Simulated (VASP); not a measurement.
# AcO (F-43m) in VASP: single point with LDA

Aim: the single point of AcO with LDA.

Program: VASP 6.6.1. These are calculated values, not measurements. Logs are shortened: lines on timing, memory, paths and dates and some standing lists are left out, and cuts for length are marked.

### Step 1. The cell of the first run

The structure is cubic, space group F-43m (No. 216). Conventional cell: a = 5.761 Å, b = 5.761 Å, c = 5.761 Å, α = 90.00°, β = 90.00°, γ = 90.00°. Within 3.3 Å of Ac (site symmetry -43m) lie 4 O at 2.49 Å. Within 3.3 Å of O (site symmetry -43m) lie 4 Ac at 2.49 Å.

### Step 2. Single point, LDA

File POSCAR:

```
AcO
1.0
    0.0000000000      2.8803952268      2.8803952268
    2.8803952268      0.0000000000      2.8803952268
    2.8803952268      2.8803952268      0.0000000000
Ac O
1 1
Direct
    0.0000000000      0.0000000000      0.0000000000
    0.2500000000      0.2500000000      0.2500000000
```

File INCAR.step1:

```
SYSTEM = AcO
ALGO = Fast ; EDIFF = 1E-6
ENCUT = 520 ; ISIF = 2
ISMEAR = 0 ; LASPH = .True.
LCHARG = .True. ; LMAXMIX = 6
LREAL = .False. ; LWAVE = .False.
NBANDS = 16 ; NELM = 60
PREC = Accurate ; SIGMA = 0.05
```

File KPOINTS.step1:

```
k-points
0
Gamma
  10 10 10
  0 0 0
```

File INCAR.step2:

```
SYSTEM = AcO
ALGO = Fast ; EDIFF = 1E-6
ENCUT = 520 ; ICHARG = 11
ISIF = 2 ; ISMEAR = -5
LASPH = .True. ; LCHARG = .False.
LMAXMIX = 6 ; LORBIT = 11
LREAL = .False. ; LWAVE = .False.
NEDOS = 2001 ; NELM = 60
PREC = Accurate ; SIGMA = 0.05
```

File KPOINTS.step2:

```
k-points
0
Gamma
  15 15 15
  0 0 0
```

Potentials or basis: VASP PAW LDA potentials, release 64 (Ac, O).

Command:

```console
> cat potpaw_LDA.64/Ac/POTCAR potpaw_LDA.64/O/POTCAR > POTCAR
> cp INCAR.step1 INCAR
> cp KPOINTS.step1 KPOINTS
> mpirun -np 1 vasp_std > vasp.out
> cp INCAR.step2 INCAR
> cp KPOINTS.step2 KPOINTS
> mpirun -np 1 vasp_std > vasp.out
```

OUTCAR:

```text
SYSTEM = AcO
   EDIFF = 1E-6
   ENCUT = 520
   ICHARG = 11
   ISIF = 2
   ISMEAR = -5
   LASPH = .True.
   LORBIT = 11
   LREAL = .False.
   NELM = 60
   PREC = Accurate

 ion  position               nearest neighbor table
   1  0.000  0.000  0.000-   2 2.49   2 2.49   2 2.49   2 2.49
   2  0.250  0.250  0.250-   1 2.49   1 2.49   1 2.49   1 2.49

  LATTYP: Found a face centered cubic cell.
 ALAT       =     5.7607904536

  Lattice vectors:

 A1 = (   0.0000000000,   2.8803952268,   2.8803952268)
 A2 = (   2.8803952268,   0.0000000000,   2.8803952268)
 A3 = (   2.8803952268,   2.8803952268,   0.0000000000)

Analysis of symmetry for initial positions (statically):
=====================================================================
 Subroutine PRICEL returns:
 Original cell was already a primitive cell.

 Routine SETGRP: Setting up the symmetry group for a
 face centered cubic supercell.

 Subroutine GETGRP returns: Found 24 space group operations
 (whereof 24 operations were pure point group operations)
 out of a pool of 48 trial point group operations.

The static configuration has the point symmetry T_d .

Analysis of symmetry for dynamics (positions and initial velocities):
=====================================================================
 Subroutine PRICEL returns:
 Original cell was already a primitive cell.

 Routine SETGRP: Setting up the symmetry group for a
 face centered cubic supercell.

 Subroutine GETGRP returns: Found 24 space group operations
 (whereof 24 operations were pure point group operations)
 out of a pool of 48 trial point group operations.

The dynamic configuration has the point symmetry T_d .

 Subroutine INISYM returns: Found 24 space group operations
 (whereof 24 operations are pure point group operations),
 and found     1 'primitive' translations

----------------------------------------------------------------------------------------

                                     Primitive cell

  volume of cell :      47.7954

  direct lattice vectors                    reciprocal lattice vectors
     0.000000000  2.880395227  2.880395227    -0.173587289  0.173587289  0.173587289
     2.880395227  0.000000000  2.880395227     0.173587289 -0.173587289  0.173587289
     2.880395227  2.880395227  0.000000000     0.173587289  0.173587289 -0.173587289

  length of vectors
     4.073493995  4.073493995  4.073493995     0.300662005  0.300662005  0.300662005

  position of ions in fractional coordinates (direct lattice)
     0.000000000  0.000000000  0.000000000
     0.250000000  0.250000000  0.250000000
[... 93 lines left out ...]
   EFERMI =   0.00;   METHOD = LEGACY
   ISMEAR =    -5;   SIGMA  =   0.05  broadening in eV -4-tet -1-fermi 0-gaus
   EFERMI_NEDOS =   21; number of points for ismear=-14 and -15
   IALGO  =     68    algorithm
   IMIX   =      4    mixing-type and parameters
     AMIX     =   0.40;   BMIX     =  1.00
     AMIX_MAG =   1.60;   BMIX_MAG =  1.00
  volume/ion in A,a.u.               =      23.90       161.27
  Fermi-wavevector in a.u.,A,eV,Ry     =   1.159923  2.191936 18.305560  1.345421
  Thomas-Fermi vector in A             =   2.296510
   LORBIT       =     11    0 simple, 1 ext, 2 COOP (PROOUT), +10 PAW based schemes
   GGA     = CA    functional components
   LHFCALC =     F    Hartree Fock is set to
   AEXX    =    0.0000 exact exchange contribution
   IVDW    =     0    specifies the selected vdW correction
   LEPSILON=     F    determine dielectric tensor
   LRPA    =     F    only Hartree local field effects (RPA)
 non-spin polarized calculation
 RMM-DIIS sequential band-by-band and
 Fermi weights with tetrahedron method with Bloechl corrections
  energy-cutoff  :      520.00
  volume of cell :       47.80
 maximum number of plane-waves:      1307

 number of electron      17.0000001 magnetization

 Free energy of the ion-electron system (eV)
  ---------------------------------------------------
  ext. energy  EPLUGINS =         0.00000000
  ---------------------------------------------------
  free energy    TOTEN  =       -15.42071974 eV

  energy without entropy =      -15.42071974  energy(sigma->0) =      -15.42071974

 E-fermi :   6.9399     XC(G=0): -10.1554

 val. band max:        6.9428203039   @ k =   0.4000   0.2667   0.1333
 cond. band min:       6.9396110246   @ k =  -0.3333   0.3333   0.0667
 fundamental gap:     -0.0032092792
 Fermi energy:         6.9398514875

 k-point     1 :       0.0000    0.0000    0.0000
  band No.  band energies     occupation
      1     -28.5341      2.00000
      2     -11.9845      2.00000
      3      -7.9832      2.00000
      4      -7.9832      2.00000
      5      -7.9832      2.00000
      6       1.2752      2.00000
      7       1.2752      2.00000
      8       1.2752      2.00000
      9       4.4211      2.00000
     10       9.9954      0.00000
     11       9.9962      0.00000
     12      10.0046      0.00000
[... 331 lines left out ...]
 k-point    24 :       0.2000    0.1333    0.0000
  band No.  band energies     occupation
      1     -28.4975      2.00000
      2     -12.3400      2.00000
      3      -8.1526      2.00000
      4      -8.1435      2.00000
      5      -7.7544      2.00000
      6       1.0442      2.00000
      7       1.6373      2.00000
      8       1.6384      2.00000
      9       5.7069      2.00000
     10       8.0792      0.00000
     11      10.0534      0.00000
     12      10.3023      0.00000

 [... further k-points ...]
[... 5 lines left out ...]
  --------------------------------------------------------------------------------------
  -------------------------------------------------------------------------------------
  Total        0.0640642      0.0640642      0.0640642     -0.0000000      0.0000000      0.0000000
  in kB        2.1475313      2.1475313      2.1475313     -0.0000000      0.0000000      0.0000000
  external PRESSURE =       2.1475313 kB  Pullay stress =       0.0000000 kB

 VOLUME and BASIS-vectors are now :
 -----------------------------------------------------------------------------
  energy-cutoff  :      520.00
  volume of cell :       47.80
      direct lattice vectors                 reciprocal lattice vectors
     0.000000000  2.880395227  2.880395227    -0.173587289  0.173587289  0.173587289
     2.880395227  0.000000000  2.880395227     0.173587289 -0.173587289  0.173587289
     2.880395227  2.880395227  0.000000000     0.173587289  0.173587289 -0.173587289

 POSITION                                       TOTAL-FORCE (eV/Angst)
 -----------------------------------------------------------------------------------
      0.00000      0.00000      0.00000        -0.000000     -0.000000     -0.000000
      1.44020      1.44020      1.44020         0.000000      0.000000      0.000000
 -----------------------------------------------------------------------------------
    total drift:                                0.000000      0.000000      0.000000

  FREE ENERGIE OF THE ION-ELECTRON SYSTEM (eV)
  ---------------------------------------------------
  free  energy   TOTEN  =       -15.4207197442 eV

  energy  without entropy=      -15.4207197442  energy(sigma->0) =      -15.42071974

 total charge

# of ion       s       p       d       f       tot
--------------------------------------------------
    1        2.090   5.535   0.558   0.186   8.370
    2        1.566   3.411   0.000   0.000   4.977
--------------------------------------------------
tot          3.656   8.946   0.558   0.186  13.346
```

OSZICAR.step1:

```text
N       E                     dE             d eps       ncg     rms          rms(c)
DAV:   1     0.147485767295E+03    0.14749E+03   -0.70012E+03  1504   0.964E+02
DAV:   2    -0.358091559430E+01   -0.15107E+03   -0.14218E+03  1880   0.238E+02
DAV:   3    -0.174405015229E+02   -0.13860E+02   -0.13293E+02  2264   0.818E+01
[... 21 lines left out ...]
RMM:  25    -0.154260659306E+02   -0.33671E-05   -0.34981E-05  1351   0.133E-02    0.162E-03
RMM:  26    -0.154260683337E+02   -0.24031E-05   -0.25110E-05  1268   0.109E-02    0.189E-03
RMM:  27    -0.154260699839E+02   -0.16503E-05   -0.17164E-05  1168   0.897E-03    0.254E-03
RMM:  28    -0.154260711432E+02   -0.11592E-05   -0.12480E-05  1199   0.771E-03    0.243E-03
RMM:  29    -0.154260718649E+02   -0.72170E-06   -0.83504E-06  1371   0.717E-03
   1 F= -.15426072E+02 E0= -.15423683E+02  d E =-.477708E-02
```

Run time: 90 s. Hardware: 1 thread of Intel Xeon 6975P-C (Granite Rapids), shared host; peak memory 0.22 GiB.

Results:

| Item | Value |
| --- | --- |
| Valence electrons inside the program's atomic spheres | Ac 8.37; O 4.98 |

Caveat: spin-orbit coupling is left out, which moves the levels of the heavy elements; an odd number of electrons without spin polarisation forces a metal; a magnetic or distorted state may lie lower.
